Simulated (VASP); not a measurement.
# Na3TlBr6 (Fm-3m) in VASP: single point with PBE

Aim: the single point of Na3TlBr6 with PBE.

Everything below comes from runs of VASP 6.6.1. Logs are shortened: lines on timing, memory, paths and dates and some standing lists are left out, and cuts for length are marked.

## (1) The cell of the first run

The structure is cubic, space group Fm-3m (No. 225). The conventional cell has a = 11.252 Å, b = 11.252 Å, c = 11.252 Å, α = 90.00°, β = 90.00°, γ = 90.00°. Within 5.2 Å of Na (site symmetry -43m) lie 12 Br at 3.98 Å and 4 Na at 4.87 Å and 4 Tl at 4.87 Å. Na (site symmetry m-3m) has 6 Br at 2.87 Å within 3.8 Å. Within 3.6 Å of Tl (site symmetry m-3m) lie 6 Br at 2.76 Å. Within 3.6 Å of Br (site symmetry 4mm) lie 1 Tl at 2.76 Å and 1 Na at 2.87 Å.

## (2) Single point, PBE

Contents of POSCAR:

```
Na3TlBr6
1.0
    0.0000000000      5.6258070000      5.6258070000
    5.6258070000      0.0000000000      5.6258070000
    5.6258070000      5.6258070000      0.0000000000
Na Tl Br
3 1 6
Direct
    0.7500000000      0.7500000000      0.7500000000
    0.2500000000      0.2500000000      0.2500000000
    0.5000000000      0.5000000000      0.5000000000
    0.0000000000      0.0000000000      0.0000000000
    0.7546860000      0.2453140000      0.2453140000
    0.2453140000      0.2453140000      0.7546860000
    0.7546860000      0.7546860000      0.2453140000
    0.2453140000      0.7546860000      0.2453140000
    0.7546860000      0.2453140000      0.7546860000
    0.2453140000      0.7546860000      0.7546860000
```

Contents of INCAR.step1:

```
ALGO = Normal
EDIFF = 1E-6
ENCUT = 400
GGA = PE
GGA_COMPAT = F
ISIF = 2
ISMEAR = 0
LASPH = T
LCHARG = T
LORBIT = 11
LREAL = F
LWAVE = F
NBANDS = 49
NEDOS = 2001
NELM = 120
PREC = Accurate
SIGMA = 0.01
```

Contents of KPOINTS.step1:

```
k-points
0
Gamma
  3 3 3
```

Contents of INCAR.step2:

```
ALGO = Normal
EDIFF = 1E-6
ENCUT = 400
GGA = PE
GGA_COMPAT = F
ICHARG = 11
ISIF = 2
ISMEAR = -5
LASPH = T
LCHARG = F
LORBIT = 10
LREAL = F
LWAVE = F
NEDOS = 1001
NELM = 120
PREC = Accurate
SIGMA = 0.01
```

Contents of KPOINTS.step2:

```
k-points
0
Gamma
  5 5 5
```

Potentials or basis: VASP PAW PBE potentials, release 64 (Na_pv, Tl_d, Br).

The run is started by

```bash
$ cat potpaw_PBE.64/Na_pv/POTCAR potpaw_PBE.64/Tl_d/POTCAR potpaw_PBE.64/Br/POTCAR > POTCAR
$ cp INCAR.step1 INCAR
$ cp KPOINTS.step1 KPOINTS
$ mpirun -np 1 vasp_std > vasp.out
$ cp INCAR.step2 INCAR
$ cp KPOINTS.step2 KPOINTS
$ mpirun -np 1 vasp_std > vasp.out
```

OUTCAR:

```text
EDIFF = 1E-6
   ENCUT = 400
   GGA = PE
   ICHARG = 11
   ISIF = 2
   ISMEAR = -5
   LASPH = T
   LORBIT = 10
   LREAL = F
   NELM = 120
   PREC = Accurate

 ion  position               nearest neighbor table
   1  0.750  0.750  0.750-
   2  0.250  0.250  0.250-
   3  0.500  0.500  0.500-
   4  0.000  0.000  0.000-   5 2.76   6 2.76   7 2.76   8 2.76   9 2.76  10 2.76
   5  0.755  0.245  0.245-   4 2.76
   6  0.245  0.245  0.755-   4 2.76
   7  0.755  0.755  0.245-   4 2.76
   8  0.245  0.755  0.245-   4 2.76
   9  0.755  0.245  0.755-   4 2.76
  10  0.245  0.755  0.755-   4 2.76

  LATTYP: Found a face centered cubic cell.
 ALAT       =    11.2516140000

  Lattice vectors:

 A1 = (   0.0000000000,   5.6258070000,   5.6258070000)
 A2 = (   5.6258070000,   0.0000000000,   5.6258070000)
 A3 = (   5.6258070000,   5.6258070000,   0.0000000000)

Analysis of symmetry for initial positions (statically):
=====================================================================
 Subroutine PRICEL returns:
 Original cell was already a primitive cell.

 Routine SETGRP: Setting up the symmetry group for a
 face centered cubic supercell.

 Subroutine GETGRP returns: Found 48 space group operations
 (whereof 48 operations were pure point group operations)
 out of a pool of 48 trial point group operations.

The static configuration has the point symmetry O_h .

Analysis of symmetry for dynamics (positions and initial velocities):
=====================================================================
 Subroutine PRICEL returns:
 Original cell was already a primitive cell.

 Routine SETGRP: Setting up the symmetry group for a
 face centered cubic supercell.

 Subroutine GETGRP returns: Found 48 space group operations
 (whereof 48 operations were pure point group operations)
 out of a pool of 48 trial point group operations.

The dynamic configuration has the point symmetry O_h .

 Subroutine INISYM returns: Found 48 space group operations
 (whereof 48 operations are pure point group operations),
 and found     1 'primitive' translations

----------------------------------------------------------------------------------------

                                     Primitive cell

  volume of cell :     356.1103

  direct lattice vectors                    reciprocal lattice vectors
     0.000000000  5.625807000  5.625807000    -0.088876138  0.088876138  0.088876138
     5.625807000  0.000000000  5.625807000     0.088876138 -0.088876138  0.088876138
     5.625807000  5.625807000  0.000000000     0.088876138  0.088876138 -0.088876138

  length of vectors
     7.956092559  7.956092559  7.956092559     0.153937987  0.153937987  0.153937987

  position of ions in fractional coordinates (direct lattice)
     0.750000000  0.750000000  0.750000000
     0.250000000  0.250000000  0.250000000
     0.500000000  0.500000000  0.500000000
     0.000000000  0.000000000  0.000000000
     0.754686000  0.245314000  0.245314000
     0.245314000  0.245314000  0.754686000
     0.754686000  0.754686000  0.245314000
     0.245314000  0.754686000  0.245314000
     0.754686000  0.245314000  0.754686000
     0.245314000  0.754686000  0.754686000

  ion indices of the primitive-cell ions
   primitive index   ion index
                 1           1
                 2           2
                 3           3
                 4           4
                 5           5
                 6           6
                 7           7
                 8           8
                 9           9
                10          10

----------------------------------------------------------------------------------------

 KPOINTS: k-points

Automatic generation of k-mesh.
 Grid dimensions read from file:
 generate k-points for:    5    5    5

 Generating k-lattice:

  Cartesian coordinates                     Fractional coordinates (reciprocal lattice)
    -0.017775228  0.017775228  0.017775228     0.200000000  0.000000000  0.000000000
     0.017775228 -0.017775228  0.017775228     0.000000000  0.200000000  0.000000000
     0.017775228  0.017775228 -0.017775228     0.000000000  0.000000000  0.200000000

  Length of vectors
     0.030787597  0.030787597  0.030787597

  Shift w.r.t. Gamma in fractional coordinates (k-lattice)
     0.000000000  0.000000000  0.000000000

 TETIRR: Found     24 inequivalent tetrahedra from      750

 Subroutine IBZKPT returns following result:
 ===========================================

 Found     10 irreducible k-points:

 Following reciprocal coordinates:
            Coordinates               Weight
  0.000000  0.000000  0.000000      1.000000
  0.200000  0.000000  0.000000      8.000000
  0.400000  0.000000  0.000000      8.000000
  0.200000  0.200000  0.000000      6.000000
  0.400000  0.200000  0.000000     24.000000
 -0.400000  0.200000  0.000000     24.000000
 -0.200000  0.200000  0.000000     12.000000
  0.400000  0.400000  0.000000      6.000000
 -0.400000  0.400000  0.000000     12.000000
 -0.400000  0.400000  0.200000     24.000000
   k-points           NKPTS =     10   k-points in BZ     NKDIM =     10   number of bands    NBANDS=     45
   number of dos      NEDOS =   1001   number of ions     NIONS =     10
   total plane-waves  NPLWV = 157464
   dimension x,y,z NGX =    54 NGY =   54 NGZ =   54
   dimension x,y,z NGXF=   108 NGYF=  108 NGZF=  108
   ions per type =               3   1   6
   NGX,Y,Z   is equivalent  to a cutoff of  11.28, 11.28, 11.28 a.u.
   NGXF,Y,Z  is equivalent  to a cutoff of  22.57, 22.57, 22.57 a.u.
 SYSTEM =  unknown system
   PREC   = accura    normal or accurate (medium, high low for compatibility)
   ISTART =      0    job   : 0-new  1-cont  2-samecut
   ICHARG =     11    charge: 1-file 2-atom 10-const
   ISPIN  =      1    spin polarized calculation?
   LNONCOLLINEAR =      F non collinear calculations
   LSORBIT =      F    spin-orbit coupling
   LASPH  =      T    aspherical Exc in radial PAW
   ENCUT  =  400.0 eV  29.40 Ry    5.42 a.u.  12.97 12.97 12.97*2*pi/ulx,y,z
   NELM   =    120;   NELMIN=  2; NELMDL=  0     # of ELM steps
   EDIFF  = 0.1E-05   stopping-criterion for ELM
   LREAL  =      F    real-space projection
   EDIFFG = 0.1E-04   stopping-criterion for IOM
   NSW    =      0    number of steps for IOM
   IBRION =     -1    ionic relax: 0-MD 1-quasi-New 2-CG
   NFREE  =      0    steps in history (QN), initial steepest desc. (CG)
   ISIF   =      2    stress and relaxation
   ISYM   =      2    0-nonsym 1-usesym 2-fastsym
   POTIM  = 0.5000    time-step for ionic-motion
   TEBEG  =    0.0;   TEEND  =   0.0 temperature during run
   PSTRESS=    0.0 pullay stress
   NELECT =      76.0000    total number of electrons
   NUPDOWN=      -1.0000    fix difference up-down
   EMIN   =  10.00;   EMAX   =-10.00  energy-range for DOS
   EFERMI =   0.00;   METHOD = LEGACY
   ISMEAR =    -5;   SIGMA  =   0.01  broadening in eV -4-tet -1-fermi 0-gaus
   EFERMI_NEDOS =   21; number of points for ismear=-14 and -15
   IALGO  =     38    algorithm
   IMIX   =      4    mixing-type and parameters
     AMIX     =   0.40;   BMIX     =  1.00
     AMIX_MAG =   1.60;   BMIX_MAG =  1.00
  volume/ion in A,a.u.               =      35.61       240.32
  Fermi-wavevector in a.u.,A,eV,Ry     =   0.978328  1.848772 13.022488  0.957126
  Thomas-Fermi vector in A             =   2.109095
   LORBIT       =     10    0 simple, 1 ext, 2 COOP (PROOUT), +10 PAW based schemes
   GGA     = PE    functional components
   LHFCALC =     F    Hartree Fock is set to
   AEXX    =    0.0000 exact exchange contribution
   IVDW    =     0    specifies the selected vdW correction
   LEPSILON=     F    determine dielectric tensor
   LRPA    =     F    only Hartree local field effects (RPA)
 non-spin polarized calculation
 Fermi weights with tetrahedron method with Bloechl corrections
  energy-cutoff  :      400.00
  volume of cell :      356.11
 maximum number of plane-waves:      6487
 NGX is ok and might be reduce to    54

 number of electron      76.0000021 magnetization

 Free energy of the ion-electron system (eV)
  ---------------------------------------------------
  ext. energy  EPLUGINS =         0.00000000
  ---------------------------------------------------
  free energy    TOTEN  =       -25.69839114 eV

  energy without entropy =      -25.69839114  energy(sigma->0) =      -25.69839114

 E-fermi :  -0.8654     XC(G=0):  -7.1763

 val. band max:       -0.8712651026   @ k =   0.0000   0.0000   0.0000
 cond. band min:      -0.0309400597   @ k =   0.0000   0.0000   0.0000
 fundamental gap:      0.8403250430
 Fermi energy:        -0.8653786628

 k-point     1 :       0.0000    0.0000    0.0000
  band No.  band energies     occupation
      1     -24.6081      2.00000
      2     -24.6081      2.00000
      3     -24.6081      2.00000
      4     -24.6080      2.00000
      5     -24.6080      2.00000
      6     -24.6080      2.00000
[... 37 lines left out ...]
     44       4.8638      0.00000
     45       6.2834      0.00000
[... 391 lines left out ...]
      5     -24.6080      2.00000
      6     -24.6080      2.00000
[... 37 lines left out ...]
     44       5.5827      0.00000
     45       5.6912      0.00000

------------------------ aborting loop because EDIFF is reached ----------------------------------------

  FORCE on cell =-STRESS in cart. coord.  units (eV):
  Direction    XX          YY          ZZ          XY          YZ          ZX
  --------------------------------------------------------------------------------------
  -------------------------------------------------------------------------------------
  Total       -0.3201718     -0.3201718     -0.3201718      0.0000000      0.0000000      0.0000000
  in kB       -1.4404865     -1.4404865     -1.4404865      0.0000000      0.0000000      0.0000000
  external PRESSURE =      -1.4404865 kB  Pullay stress =       0.0000000 kB

 VOLUME and BASIS-vectors are now :
 -----------------------------------------------------------------------------
  energy-cutoff  :      400.00
  volume of cell :      356.11
      direct lattice vectors                 reciprocal lattice vectors
     0.000000000  5.625807000  5.625807000    -0.088876138  0.088876138  0.088876138
     5.625807000  0.000000000  5.625807000     0.088876138 -0.088876138  0.088876138
     5.625807000  5.625807000  0.000000000     0.088876138  0.088876138 -0.088876138

 POSITION                                       TOTAL-FORCE (eV/Angst)
 -----------------------------------------------------------------------------------
      8.43871      8.43871      8.43871         0.000000      0.000000      0.000000
      2.81290      2.81290      2.81290         0.000000     -0.000000     -0.000000
      5.62581      5.62581      5.62581         0.000000      0.000000      0.000000
      0.00000      0.00000      0.00000         0.000000      0.000000      0.000000
      2.76018      5.62581      5.62581         0.012113      0.000000      0.000000
      5.62581      5.62581      2.76018         0.000000      0.000000      0.012113
      5.62581      5.62581      8.49144         0.000000      0.000000     -0.012113
      5.62581      2.76018      5.62581         0.000000      0.012113      0.000000
      5.62581      8.49144      5.62581         0.000000     -0.012113      0.000000
      8.49144      5.62581      5.62581        -0.012113      0.000000      0.000000
 -----------------------------------------------------------------------------------
    total drift:                                0.000000      0.000000      0.000000

  FREE ENERGIE OF THE ION-ELECTRON SYSTEM (eV)
  ---------------------------------------------------
  free  energy   TOTEN  =       -25.6983911383 eV

  energy  without entropy=      -25.6983911383  energy(sigma->0) =      -25.69839114

 total charge

# of ion       s       p       d       tot
------------------------------------------
    1        0.009   5.948   0.000   5.957
    2        0.009   5.948   0.000   5.957
    3        0.049   5.982   0.000   6.031
    4        0.864   0.448   9.760  11.072
    5        1.611   3.246   0.006   4.863
    6        1.611   3.246   0.006   4.863
    7        1.611   3.246   0.006   4.863
    8        1.611   3.246   0.006   4.863
    9        1.611   3.246   0.006   4.863
   10        1.611   3.246   0.006   4.863
--------------------------------------------------
tot         10.597  37.799   9.797  58.193
```

It took 2.5 min on 1 thread of Intel Xeon Platinum 8259CL at 2.50GHz (Skylake/Cascade Lake), shared host; peak memory 0.41 GiB.

Results:

| Property | Result |
| --- | --- |
| Valence electrons inside the program's atomic spheres | Na 5.96, 6.03 (each value once); Tl 11.07; Br 4.86 |

Levels at points of the mesh, in eV from the valence-band top:
```
           k point  band 35  band 36  band 37  band 38  band 39  band 40  band 41  band 42
(0.00, 0.00, 0.00)    -0.39     0.00     0.00     0.00     0.84     3.22     3.98     5.74
```

Caveat: spin-orbit coupling is left out, which moves the levels of the heavy elements.
